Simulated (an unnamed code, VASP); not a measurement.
**BeCd2S3: VASP beside the unnamed code**

```
CELL_PARAMETERS angstrom
-1.94692 1.94692 8.56544
1.94692 -1.94692 8.56544
1.94692 1.94692 -8.56544
ATOMIC_POSITIONS crystal
Be 0.00000 0.00000 0.00000
Cd 0.65555 0.65555 0.00000
Cd 0.34445 0.34445 0.00000
S 0.43904 0.93904 0.50000
S 0.06096 0.56096 0.50000
S 0.75000 0.25000 0.50000
```

Alike in both runs: functional PBE; k mesh 4 × 4 × 4; occupations gaussian, width 0.15 eV; no spin polarisation.

The unnamed code relaxed the structure, and its values are those at the end. VASP's run is a single point on that final structure, the one shown.

|  | VASP | unnamed code |
| --- | --- | --- |
| version | VASP 6.6.1 | unnamed code |
| potentials or method | VASP PAW PBE potentials, release 64 (Be, Cd, S) | scalar-relativistic, plane waves, PAW |
| plane-wave cutoff (eV) | 600 | 420 |
| valence electrons in the cell | 44 | 60 |

```tsv
	VASP	unnamed code	unnamed code less VASP
gap on the k mesh at the Fermi level (eV)	1.66	1.65	-0.010
least direct gap on the mesh (eV)	1.66	1.65	-0.010
pressure (GPa)	0.3	0.1	-0.26
rms of the force components (eV/Å)	0.029	0.023	-0.0054
```

VASP's potentials hold 44 valence electrons a cell and the unnamed code's 60, so a difference there can come from the potentials and not from the codes.

The k mesh is coarse, so the values compare programs but aren't converged.

Time and hardware:

- unnamed code: 21 s of wall time on 1 thread of an Intel Xeon at 2.7 GHz, started by `dft run input.yaml --threads 1 --pin off --max-ram 2560MiB --backend cpu --events-out ev --progress --plain --runs-dir out`.

Each time is that of a single run on a host shared with other jobs, which can slow it. The unnamed code's time covers its whole relaxation, of 4 steps. The unnamed code was a development build. These times show the scale of the cost.
